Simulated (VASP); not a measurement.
# GaAs (R3m) in VASP: a series of runs

Runs on GaAs. Level: PBE. Tasks: single point.

All numbers are computed with VASP 6.6.1; they aren't measurements. Logs are shortened: lines on timing, memory, paths and dates and some standing lists are left out, and cuts for length are marked.

## 1. The cell of the first run

The structure is trigonal, space group R3m (No. 160). Conventional cell: a = 3.886 Å, b = 3.886 Å, c = 9.948 Å, α = 90.00°, β = 90.00°, γ = 120.00°. Within 3.2 Å of Ga (site symmetry 3m) lie 4 As at 2.41 to 2.45 Å. As (site symmetry 3m) has 4 Ga at 2.41 to 2.45 Å within 3.2 Å.

## 2. Single point, PBE (epitaxial 111 strain -3.0%)

INCAR reads:

```
PREC     = Accurate       # precision mode
ENCUT    = 510            # plane-wave cutoff, eV
EDIFF    = 1E-6           # SCF threshold, eV
ISMEAR   = -1             # smearing method
SIGMA    = 0.02           # smearing width, eV
LREAL    = F              # projectors in reciprocal space
LASPH    = T              # aspherical terms in the spheres
NELM     = 120            # most SCF steps
ALGO     = Normal         # electronic algorithm
ISIF     = 2              # what is computed and relaxed
LWAVE    = F              # write WAVECAR
LCHARG   = F              # write CHGCAR
GGA      = PE             # functional
NBANDS   = 21             # bands
GGA_COMPAT= F
```

KPOINTS reads:

```
Automatic mesh
0
Gamma
  8 8 8
```

POSCAR reads:

```
GaAs
1.0
    0.0825090147      2.8306015573      2.8306015573
    2.8306015573      0.0825090147      2.8306015573
    2.8306015573      2.8306015573      0.0825090147
Ga As
1 1
Direct
    0.0020580243      0.0020580243      0.0020580243
    0.2479419757      0.2479419757      0.2479419757
```

Potentials or basis: VASP PAW PBE potentials, release 64 (Ga_d, As_d).

The run is started by

```
$ cat potpaw_PBE.64/Ga_d/POTCAR potpaw_PBE.64/As_d/POTCAR > POTCAR
$ mpirun -np 1 vasp_std > vasp.out
```

OUTCAR:

```text
PREC = Accurate
   ENCUT = 510
   EDIFF = 1E-6
   ISMEAR = -1
   LREAL = F
   LASPH = T
   NELM = 120
   ISIF = 2
   GGA = PE

 ion  position               nearest neighbor table
   1  0.002  0.002  0.002-   2 2.41   2 2.41   2 2.41   2 2.45
   2  0.248  0.248  0.248-   1 2.41   1 2.41   1 2.41   1 2.45

  LATTYP: Found a trigonal (rhomboedric) cell.
 ALAT       =     4.0039253352
 COS(alpha) =     0.5289242299

  Lattice vectors:

 A1 = (   0.0825090147,   2.8306015573,   2.8306015573)
 A2 = (   2.8306015573,   0.0825090147,   2.8306015573)
 A3 = (   2.8306015573,   2.8306015573,   0.0825090147)

Analysis of symmetry for initial positions (statically):
=====================================================================
 Subroutine PRICEL returns:
 Original cell was already a primitive cell.

 Routine SETGRP: Setting up the symmetry group for a
 trigonal (rhombohedral) supercell.

 Subroutine GETGRP returns: Found  6 space group operations
 (whereof  6 operations were pure point group operations)
 out of a pool of 12 trial point group operations.

The static configuration has the point symmetry C_3v.

Analysis of symmetry for dynamics (positions and initial velocities):
=====================================================================
 Subroutine PRICEL returns:
 Original cell was already a primitive cell.

 Routine SETGRP: Setting up the symmetry group for a
 trigonal (rhombohedral) supercell.

 Subroutine GETGRP returns: Found  6 space group operations
 (whereof  6 operations were pure point group operations)
 out of a pool of 12 trial point group operations.

The dynamic configuration has the point symmetry C_3v.

 Subroutine INISYM returns: Found  6 space group operations
 (whereof  6 operations are pure point group operations),
 and found     1 'primitive' translations

----------------------------------------------------------------------------------------

                                     Primitive cell

  volume of cell :      43.3766

  direct lattice vectors                    reciprocal lattice vectors
     0.082509015  2.830601557  2.830601557    -0.184558032  0.179330733  0.179330733
     2.830601557  0.082509015  2.830601557     0.179330733 -0.184558032  0.179330733
     2.830601557  2.830601557  0.082509015     0.179330733  0.179330733 -0.184558032

  length of vectors
     4.003925335  4.003925335  4.003925335     0.313656963  0.313656963  0.313656963

  position of ions in fractional coordinates (direct lattice)
     0.002058024  0.002058024  0.002058024
     0.247941976  0.247941976  0.247941976

  ion indices of the primitive-cell ions
   primitive index   ion index
                 1           1
                 2           2

----------------------------------------------------------------------------------------

 KPOINTS: Automatic mesh

Automatic generation of k-mesh.
 Grid dimensions read from file:
 generate k-points for:    8    8    8

 Generating k-lattice:

  Cartesian coordinates                     Fractional coordinates (reciprocal lattice)
    -0.023069754  0.022416342  0.022416342     0.125000000  0.000000000  0.000000000
     0.022416342 -0.023069754  0.022416342     0.000000000  0.125000000  0.000000000
     0.022416342  0.022416342 -0.023069754     0.000000000  0.000000000  0.125000000

  Length of vectors
     0.039207120  0.039207120  0.039207120

  Shift w.r.t. Gamma in fractional coordinates (k-lattice)
     0.000000000  0.000000000  0.000000000

 Subroutine IBZKPT returns following result:
 ===========================================

 Found     65 irreducible k-points:

 Following reciprocal coordinates:
            Coordinates               Weight
  0.000000  0.000000  0.000000      1.000000
  0.125000  0.000000  0.000000      6.000000
  0.250000  0.000000  0.000000      6.000000
  0.375000  0.000000  0.000000      6.000000
  0.500000  0.000000  0.000000      3.000000
  0.125000  0.125000  0.000000      6.000000
[... 16 lines left out ...]
  0.250000  0.125000  0.125000      6.000000
  0.375000  0.125000  0.125000      6.000000
 [... further k-points ...]
   k-points           NKPTS =     65   k-points in BZ     NKDIM =     65   number of bands    NBANDS=     21
   number of dos      NEDOS =    301   number of ions     NIONS =      2
   total plane-waves  NPLWV =  27000
   dimension x,y,z NGX =    30 NGY =   30 NGZ =   30
   dimension x,y,z NGXF=    60 NGYF=   60 NGZF=   60
   ions per type =               1   1
   NGX,Y,Z   is equivalent  to a cutoff of  12.46, 12.46, 12.46 a.u.
   NGXF,Y,Z  is equivalent  to a cutoff of  24.91, 24.91, 24.91 a.u.
 SYSTEM =  unknown system
   PREC   = accura    normal or accurate (medium, high low for compatibility)
   ISTART =      0    job   : 0-new  1-cont  2-samecut
   ICHARG =      2    charge: 1-file 2-atom 10-const
   ISPIN  =      1    spin polarized calculation?
   LNONCOLLINEAR =      F non collinear calculations
   LSORBIT =      F    spin-orbit coupling
   LASPH  =      T    aspherical Exc in radial PAW
   ENCUT  =  510.0 eV  37.48 Ry    6.12 a.u.   7.37  7.37  7.37*2*pi/ulx,y,z
   NELM   =    120;   NELMIN=  2; NELMDL= -5     # of ELM steps
   EDIFF  = 0.1E-05   stopping-criterion for ELM
   LREAL  =      F    real-space projection
   EDIFFG = 0.1E-04   stopping-criterion for IOM
   NSW    =      0    number of steps for IOM
   IBRION =     -1    ionic relax: 0-MD 1-quasi-New 2-CG
   NFREE  =      0    steps in history (QN), initial steepest desc. (CG)
   ISIF   =      2    stress and relaxation
   ISYM   =      2    0-nonsym 1-usesym 2-fastsym
   POTIM  = 0.5000    time-step for ionic-motion
   TEBEG  =    0.0;   TEEND  =   0.0 temperature during run
   PSTRESS=    0.0 pullay stress
   NELECT =      28.0000    total number of electrons
   NUPDOWN=      -1.0000    fix difference up-down
   EMIN   =  10.00;   EMAX   =-10.00  energy-range for DOS
   EFERMI =   0.00;   METHOD = LEGACY
   ISMEAR =    -1;   SIGMA  =   0.02  broadening in eV -4-tet -1-fermi 0-gaus
   EFERMI_NEDOS =   21; number of points for ismear=-14 and -15
   IALGO  =     38    algorithm
   IMIX   =      4    mixing-type and parameters
     AMIX     =   0.40;   BMIX     =  1.00
     AMIX_MAG =   1.60;   BMIX_MAG =  1.00
  volume/ion in A,a.u.               =      21.69       146.36
  Fermi-wavevector in a.u.,A,eV,Ry     =   1.414846  2.673671 27.235980  2.001788
  Thomas-Fermi vector in A             =   2.536346
   LORBIT       =      0    0 simple, 1 ext, 2 COOP (PROOUT), +10 PAW based schemes
   GGA     = PE    functional components
   LHFCALC =     F    Hartree Fock is set to
   AEXX    =    0.0000 exact exchange contribution
   IVDW    =     0    specifies the selected vdW correction
   LEPSILON=     F    determine dielectric tensor
   LRPA    =     F    only Hartree local field effects (RPA)
 non-spin polarized calculation
  energy-cutoff  :      510.00
  volume of cell :       43.38
 maximum number of plane-waves:      1147
 NGX is ok and might be reduce to    30
   NGX = 15   NGY = 15   NGZ = 15

 number of electron      27.9999999 magnetization

 Free energy of the ion-electron system (eV)
  ---------------------------------------------------
  ext. energy  EPLUGINS =         0.00000000
  ---------------------------------------------------
  free energy    TOTEN  =        -8.18428325 eV

  energy without entropy =       -8.18428325  energy(sigma->0) =       -8.18428325

 E-fermi :   3.9409     XC(G=0): -10.1172

 val. band max:        3.6259171648   @ k =   0.0000   0.0000   0.0000
 cond. band min:       4.2413657903   @ k =   0.0000   0.0000   0.0000
 fundamental gap:      0.6154486255
 Fermi energy:         3.9408857118

 k-point     1 :       0.0000    0.0000    0.0000
  band No.  band energies     occupation
      1     -31.6873      2.00000
      2     -31.6819      2.00000
      3     -31.6819      2.00000
      4     -31.6688      2.00000
      5     -31.6688      2.00000
      6     -11.3890      2.00000
[... 13 lines left out ...]
     20      13.8065      0.00000
     21      13.8065      0.00000

 k-point     2 :       0.1250    0.0000    0.0000
  band No.  band energies     occupation
      1     -31.6871      2.00000
      2     -31.6819      2.00000
      3     -31.6818      2.00000
      4     -31.6688      2.00000
      5     -31.6686      2.00000
      6     -11.4066      2.00000
[... 13 lines left out ...]
     20      12.7593      0.00000
     21      12.9518      0.00000

 k-point     3 :       0.2500    0.0000    0.0000
  band No.  band energies     occupation
      1     -31.6867      2.00000
      2     -31.6818      2.00000
      3     -31.6817      2.00000
      4     -31.6688      2.00000
      5     -31.6681      2.00000
      6     -11.4441      2.00000
[... 13 lines left out ...]
     20      12.5615      0.00000
     21      12.8572      0.00000

 k-point     4 :       0.3750    0.0000    0.0000
  band No.  band energies     occupation
      1     -31.6863      2.00000
      2     -31.6817      2.00000
      3     -31.6816      2.00000
      4     -31.6688      2.00000
      5     -31.6676      2.00000
      6     -11.4766      2.00000
[... 13 lines left out ...]
     20      13.7070      0.00000
     21      14.2695      0.00000

 k-point     5 :       0.5000    0.0000    0.0000
  band No.  band energies     occupation
      1     -31.6861      2.00000
      2     -31.6817      2.00000
      3     -31.6815      2.00000
      4     -31.6687      2.00000
      5     -31.6674      2.00000
      6     -11.4890      2.00000
[... 13 lines left out ...]
     20      15.1137      0.00000
     21      16.2199      0.00000
[... 382 lines left out ...]
     20      16.8274      0.00000
     21      16.9480      0.00000

 k-point    22 :       0.1250    0.1250    0.1250
  band No.  band energies     occupation
      1     -31.6872      2.00000
      2     -31.6817      2.00000
      3     -31.6817      2.00000
      4     -31.6688      2.00000
      5     -31.6688      2.00000
      6     -11.4031      2.00000
[... 13 lines left out ...]
     20      12.9952      0.00000
     21      12.9952      0.00000

 k-point    23 :       0.2500    0.1250    0.1250
  band No.  band energies     occupation
      1     -31.6870      2.00000
      2     -31.6817      2.00000
      3     -31.6815      2.00000
      4     -31.6688      2.00000
      5     -31.6687      2.00000
      6     -11.4261      2.00000
[... 13 lines left out ...]
     20      12.7028      0.00000
     21      13.3894      0.00000

 k-point    24 :       0.3750    0.1250    0.1250
  band No.  band energies     occupation
      1     -31.6866      2.00000
      2     -31.6815      2.00000
      3     -31.6814      2.00000
      4     -31.6688      2.00000
      5     -31.6682      2.00000
      6     -11.4594      2.00000
[... 13 lines left out ...]
     20      13.0521      0.00000
     21      14.4565      0.00000

 [... further k-points ...]

------------------------ aborting loop because EDIFF is reached ----------------------------------------

  FORCE on cell =-STRESS in cart. coord.  units (eV):
  Direction    XX          YY          ZZ          XY          YZ          ZX
  --------------------------------------------------------------------------------------
  -------------------------------------------------------------------------------------
  Total        1.7970156      1.7970156      1.7970156     -0.4922024     -0.4922024     -0.4922024
  in kB       66.3753838     66.3753838     66.3753838    -18.1802120    -18.1802120    -18.1802120
  external PRESSURE =      66.3753838 kB  Pullay stress =       0.0000000 kB

 VOLUME and BASIS-vectors are now :
 -----------------------------------------------------------------------------
  energy-cutoff  :      510.00
  volume of cell :       43.38
      direct lattice vectors                 reciprocal lattice vectors
     0.082509015  2.830601557  2.830601557    -0.184558032  0.179330733  0.179330733
     2.830601557  0.082509015  2.830601557     0.179330733 -0.184558032  0.179330733
     2.830601557  2.830601557  0.082509015     0.179330733  0.179330733 -0.184558032

 POSITION                                       TOTAL-FORCE (eV/Angst)
 -----------------------------------------------------------------------------------
      0.01182      0.01182      0.01182         0.019253      0.019253      0.019253
      1.42411      1.42411      1.42411        -0.019253     -0.019253     -0.019253
 -----------------------------------------------------------------------------------
    total drift:                               -0.000077     -0.000077     -0.000077

  FREE ENERGIE OF THE ION-ELECTRON SYSTEM (eV)
  ---------------------------------------------------
  free  energy   TOTEN  =        -8.1842832511 eV

  energy  without entropy=       -8.1842832504  energy(sigma->0) =       -8.18428325
```

Run time: 55 s. Hardware: 1 thread of Intel Xeon Platinum 8488C (Sapphire Rapids), shared host; peak memory 0.2 GiB.

What came out:

| Quantity | Value |
| --- | --- |
| Free energy | -8.1843 eV |
| Pressure | 6.6 GPa |
| Largest force | 0.033 eV/Å |
| Band gap on the k mesh | 0.62 eV |

Forces on the atoms (eV/Å):
```
Ga   0.019  0.019  0.019
As  -0.019 -0.019 -0.019
```

Stress tensor (GPa, compression positive):
```
 6.64 -1.82 -1.82
-1.82  6.64 -1.82
-1.82 -1.82  6.64
```

Caveat: the cell differs from its parent crystal (epitaxial 111 strain -3.0%); the cell stands under pressure; semilocal functionals underestimate gaps, and a narrow one can read as zero.

(Part 1 of 2 ends here.)
